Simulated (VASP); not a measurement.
# Tl (P6/mmm) in VASP: relaxation of cell and atoms with PBE

Aim: the relaxation of cell and atoms of Tl with PBE.

Everything below comes from runs of VASP 6.6.1. Logs are shortened: lines on timing, memory, paths and dates and some standing lists are left out, and cuts for length are marked.

## Step 1: The cell of the first run

Symmetry: P6/mmm, No. 191, hexagonal system. The conventional cell has a = 5.604 Å, b = 5.604 Å, c = 3.474 Å, α = 90.00°, β = 90.00°, γ = 120.00°. Tl (site symmetry 6/mmm) has 14 Tl at 3.47 to 3.67 Å within 4.6 Å. Tl (site symmetry -6m2) has 11 Tl at 3.24 to 3.67 Å within 4.3 Å.

This isn't the form of Tl at room conditions, which is hcp.

## Step 2: Relaxation of cell and atoms, PBE

Input file INCAR:

```
SYSTEM = Tl
ALGO = Normal
EDIFF = 1E-7
EDIFFG = -0.005
ENCUT = 600
GGA = PE
IBRION = 2
ISIF = 3
ISMEAR = -1
LASPH = .TRUE.
LCHARG = .FALSE.
LREAL = .FALSE.
LWAVE = .FALSE.
NELM = 100
NSW = 60
PREC = Accurate
SIGMA = 0.1
```

Input file KPOINTS:

```
k-points
0
G
  7 7 10
  0 0 0
```

Input file POSCAR:

```
Tl
1.0
    5.6035312098      0.0000000000      0.0000000000
   -2.8017656049      4.8528003786      0.0000000000
    0.0000000000      0.0000000000      3.4741893501
Tl
3
Direct
    0.0000000000      0.0000000000      0.0000000000
    0.3333333333      0.6666666667      0.5000000000
    0.6666666667      0.3333333333      0.5000000000
```

Potentials or basis: VASP PAW PBE potentials, release 64 (Tl_d).

The run is started by

```bash
cat potpaw_PBE.64/Tl_d/POTCAR > POTCAR
mpirun -np 1 vasp_std > vasp.out
```

OUTCAR:

```text
SYSTEM = Tl
   EDIFF = 1E-7
   EDIFFG = -0.005
   ENCUT = 600
   GGA = PE
   IBRION = 2
   ISIF = 3
   ISMEAR = -1
   LASPH = .TRUE.
   LREAL = .FALSE.
   NELM = 100
   NSW = 60
   PREC = Accurate

 ion  position               nearest neighbor table
   1  0.000  0.000  0.000-   2 3.67   3 3.67   2 3.67   3 3.67   3 3.67   3 3.67   2 3.67   2 3.67
                             3 3.67   3 3.67   2 3.67   2 3.67
   2  0.333  0.667  0.500-   3 3.24   3 3.24   3 3.24   1 3.67   1 3.67   1 3.67   1 3.67   1 3.67
                             1 3.67
   3  0.667  0.333  0.500-   2 3.24   2 3.24   2 3.24   1 3.67   1 3.67   1 3.67   1 3.67   1 3.67
                             1 3.67

  LATTYP: Found a hexagonal cell.
 ALAT       =     5.6035312098
 C/A-ratio  =     0.6200000000

  Lattice vectors:

 A1 = (   5.6035312098,   0.0000000000,   0.0000000000)
 A2 = (  -2.8017656049,   4.8528003786,   0.0000000000)
 A3 = (   0.0000000000,   0.0000000000,   3.4741893501)

Analysis of symmetry for initial positions (statically):
=====================================================================
 Subroutine PRICEL returns:
 Original cell was already a primitive cell.

 Routine SETGRP: Setting up the symmetry group for a
 hexagonal supercell.

 Subroutine GETGRP returns: Found 24 space group operations
 (whereof 24 operations were pure point group operations)
 out of a pool of 24 trial point group operations.

The static configuration has the point symmetry D_6h.

Analysis of symmetry for dynamics (positions and initial velocities):
=====================================================================
 Subroutine PRICEL returns:
 Original cell was already a primitive cell.

 Routine SETGRP: Setting up the symmetry group for a
 hexagonal supercell.

 Subroutine GETGRP returns: Found 24 space group operations
 (whereof 24 operations were pure point group operations)
 out of a pool of 24 trial point group operations.

The dynamic configuration has the point symmetry D_6h.

 Subroutine INISYM returns: Found 24 space group operations
 (whereof 24 operations are pure point group operations),
 and found     1 'primitive' translations

----------------------------------------------------------------------------------------

                                     Primitive cell

  volume of cell :      94.4730

  direct lattice vectors                    reciprocal lattice vectors
     5.603531210  0.000000000  0.000000000     0.178458897  0.103033292  0.000000000
    -2.801765605  4.852800379  0.000000000     0.000000000  0.206066585  0.000000000
     0.000000000  0.000000000  3.474189350     0.000000000  0.000000000  0.287836931

  length of vectors
     5.603531210  5.603531210  3.474189350     0.206066585  0.206066585  0.287836931

  position of ions in fractional coordinates (direct lattice)
     0.000000000  0.000000000  0.000000000
     0.333333333  0.666666667  0.500000000
     0.666666667  0.333333333  0.500000000

  ion indices of the primitive-cell ions
   primitive index   ion index
                 1           1
                 2           2
                 3           3

----------------------------------------------------------------------------------------

 KPOINTS: k-points

Automatic generation of k-mesh.
 Grid dimensions read from file:
 generate k-points for:    7    7   10

 Generating k-lattice:

  Cartesian coordinates                     Fractional coordinates (reciprocal lattice)
     0.025494128  0.014719042  0.000000000     0.142857143  0.000000000  0.000000000
     0.000000000  0.029438084  0.000000000     0.000000000  0.142857143  0.000000000
     0.000000000  0.000000000  0.028783693     0.000000000  0.000000000  0.100000000

  Length of vectors
     0.029438084  0.029438084  0.028783693

  Shift w.r.t. Gamma in fractional coordinates (k-lattice)
     0.000000000  0.000000000  0.000000000

 Subroutine IBZKPT returns following result:
 ===========================================

 Found     48 irreducible k-points:

 Following reciprocal coordinates:
            Coordinates               Weight
  0.000000  0.000000  0.000000      1.000000
  0.142857  0.000000  0.000000      6.000000
  0.285714  0.000000  0.000000      6.000000
  0.428571  0.000000  0.000000      6.000000
  0.142857  0.142857  0.000000      6.000000
  0.285714  0.142857  0.000000     12.000000
[... 16 lines left out ...]
  0.428571  0.142857  0.200000     12.000000
  0.285714  0.285714  0.200000     12.000000
 [... further k-points ...]
   k-points           NKPTS =     48   k-points in BZ     NKDIM =     48   number of bands    NBANDS=     23
   number of dos      NEDOS =    301   number of ions     NIONS =      3
   total plane-waves  NPLWV =  64512
   dimension x,y,z NGX =    48 NGY =   48 NGZ =   28
   dimension x,y,z NGXF=    96 NGYF=   96 NGZF=   56
   ions per type =               3
   NGX,Y,Z   is equivalent  to a cutoff of  14.24, 14.24, 13.40 a.u.
   NGXF,Y,Z  is equivalent  to a cutoff of  28.48, 28.48, 26.80 a.u.
 SYSTEM =  Tl
   PREC   = accura    normal or accurate (medium, high low for compatibility)
   ISTART =      0    job   : 0-new  1-cont  2-samecut
   ICHARG =      2    charge: 1-file 2-atom 10-const
   ISPIN  =      1    spin polarized calculation?
   LNONCOLLINEAR =      F non collinear calculations
   LSORBIT =      F    spin-orbit coupling
   LASPH  =      T    aspherical Exc in radial PAW
   ENCUT  =  600.0 eV  44.10 Ry    6.64 a.u.  11.19 11.19  6.94*2*pi/ulx,y,z
   NELM   =    100;   NELMIN=  2; NELMDL= -5     # of ELM steps
   EDIFF  = 0.1E-06   stopping-criterion for ELM
   LREAL  =      F    real-space projection
   EDIFFG = -.5E-02   stopping-criterion for IOM
   NSW    =     60    number of steps for IOM
   IBRION =      2    ionic relax: 0-MD 1-quasi-New 2-CG
   NFREE  =      1    steps in history (QN), initial steepest desc. (CG)
   ISIF   =      3    stress and relaxation
   ISYM   =      2    0-nonsym 1-usesym 2-fastsym
   POTIM  = 0.5000    time-step for ionic-motion
   TEBEG  =    0.0;   TEEND  =   0.0 temperature during run
   PSTRESS=    0.0 pullay stress
   NELECT =      39.0000    total number of electrons
   NUPDOWN=      -1.0000    fix difference up-down
   EMIN   =  10.00;   EMAX   =-10.00  energy-range for DOS
   EFERMI =   0.00;   METHOD = LEGACY
   ISMEAR =    -1;   SIGMA  =   0.10  broadening in eV -4-tet -1-fermi 0-gaus
   EFERMI_NEDOS =   21; number of points for ismear=-14 and -15
   IALGO  =     38    algorithm
   IMIX   =      4    mixing-type and parameters
     AMIX     =   0.40;   BMIX     =  1.00
     AMIX_MAG =   1.60;   BMIX_MAG =  1.00
  volume/ion in A,a.u.               =      31.49       212.51
  Fermi-wavevector in a.u.,A,eV,Ry     =   1.218972  2.303523 20.216804  1.485893
  Thomas-Fermi vector in A             =   2.354240
   LORBIT       =      0    0 simple, 1 ext, 2 COOP (PROOUT), +10 PAW based schemes
   GGA     = PE    functional components
   LHFCALC =     F    Hartree Fock is set to
   AEXX    =    0.0000 exact exchange contribution
   IVDW    =     0    specifies the selected vdW correction
   LEPSILON=     F    determine dielectric tensor
   LRPA    =     F    only Hartree local field effects (RPA)
 conjugate gradient relaxation of ions
 non-spin polarized calculation
  energy-cutoff  :      600.00
  volume of cell :       94.47
 maximum number of plane-waves:      3176
 NGX is ok and might be reduce to    48

--------------------------------------- Ionic step        1  -------------------------------------------

 number of electron      38.9999998 magnetization

 Free energy of the ion-electron system (eV)
  ---------------------------------------------------
  ext. energy  EPLUGINS =         0.00000000
  ---------------------------------------------------
  free energy    TOTEN  =        -6.64896724 eV

  energy without entropy =       -6.60140555  energy(sigma->0) =       -6.62518639

------------------------ aborting loop because EDIFF is reached ----------------------------------------

  FORCE on cell =-STRESS in cart. coord.  units (eV):
  Direction    XX          YY          ZZ          XY          YZ          ZX
  --------------------------------------------------------------------------------------
  -------------------------------------------------------------------------------------
  Total        0.1461815      0.1461815      0.0058828      0.0000000      0.0000000      0.0000000
  in kB        2.4791065      2.4791065      0.0997662      0.0000000      0.0000000      0.0000000
  external PRESSURE =       1.6859931 kB  Pullay stress =       0.0000000 kB
[... 133 lines left out ...]
  energy  without entropy=       -6.6005747243  energy(sigma->0) =       -6.62509702

--------------------------------------- Ionic step        5  -------------------------------------------

 number of electron      38.9999998 magnetization

 Free energy of the ion-electron system (eV)
  ---------------------------------------------------
  ext. energy  EPLUGINS =         0.00000000
  ---------------------------------------------------
  free energy    TOTEN  =        -6.64967357 eV

  energy without entropy =       -6.60042922  energy(sigma->0) =       -6.62505139

 E-fermi :   5.6838     XC(G=0):  -9.6794

 val. band max:        5.6811477774   @ k =   0.2857   0.2857   0.1000
 cond. band min:       5.7125716040   @ k =   0.0000   0.0000   0.2000
 fundamental gap:      0.0314238265
 Fermi energy:         5.6837554100

 k-point     1 :       0.0000    0.0000    0.0000
  band No.  band energies     occupation
      1      -6.2711      2.00000
      2      -5.9798      2.00000
      3      -5.9765      2.00000
      4      -5.9765      2.00000
      5      -5.9551      2.00000
      6      -5.8237      2.00000
[... 613 lines left out ...]
     22       8.5064      0.00000
     23       9.1135      0.00000

 [... further k-points ...]
[... 5 lines left out ...]
  --------------------------------------------------------------------------------------
  -------------------------------------------------------------------------------------
  Total        0.0020042      0.0020042     -0.0128542      0.0000000      0.0000000      0.0000000
  in kB        0.0337658      0.0337658     -0.2165604      0.0000000      0.0000000      0.0000000
  external PRESSURE =      -0.0496763 kB  Pullay stress =       0.0000000 kB
[... 18 lines left out ...]
  FREE ENERGIE OF THE ION-ELECTRON SYSTEM (eV)
  ---------------------------------------------------
  free  energy   TOTEN  =        -6.6496735685 eV

  energy  without entropy=       -6.6004292166  energy(sigma->0) =       -6.62505139

 reached required accuracy - stopping structural energy minimisation
```

Run time: 8 min. Hardware: 1 thread of Oxide Virtual Turin-like, shared host; peak memory 0.27 GiB.

Results:

- Free energy: -6.6497 eV
- Relaxed volume: 31.70 Å³/atom
- Relaxed cell: a = 5.630 Å, b = 5.630 Å, c = 3.464 Å, α = 90.00°, β = 90.00°, γ = 120.00°
- Space group after relaxing (to 0.1 Å): P6/mmm (No. 191)
- Energy gained by relaxing: 0.2 meV/atom
- Ionic steps: 5
- Pressure after relaxing: 0.0 GPa
- Band gap on the k mesh: zero (an odd number of electrons rules out a gap without spin polarisation)

Step by step:
```
step  energy change (eV)  largest force (eV/Å)  pressure (GPa)  volume (Å³)
   1              0.0000                0.0000            0.17        94.47
   2             -0.0005                0.0000            0.04        94.93
   3             -0.0006                0.0000           -0.04        95.23
   4             -0.0007                0.0000           -0.02        95.17
   5             -0.0007                0.0000            0.00        95.10
```

Final structure:
```
Tl
1.0
     5.63009    0.00000    0.00000
    -2.81505    4.87580    0.00000
     0.00000    0.00000    3.46429
Tl
3
Direct
  0.00000 0.00000 0.00000
  0.33333 0.66667 0.50000
  0.66667 0.33333 0.50000
```

Caveat: spin-orbit coupling is left out, which moves the levels of the heavy elements.

The gap in the log of VASP goes by the Fermi energy; the results here count the filled bands.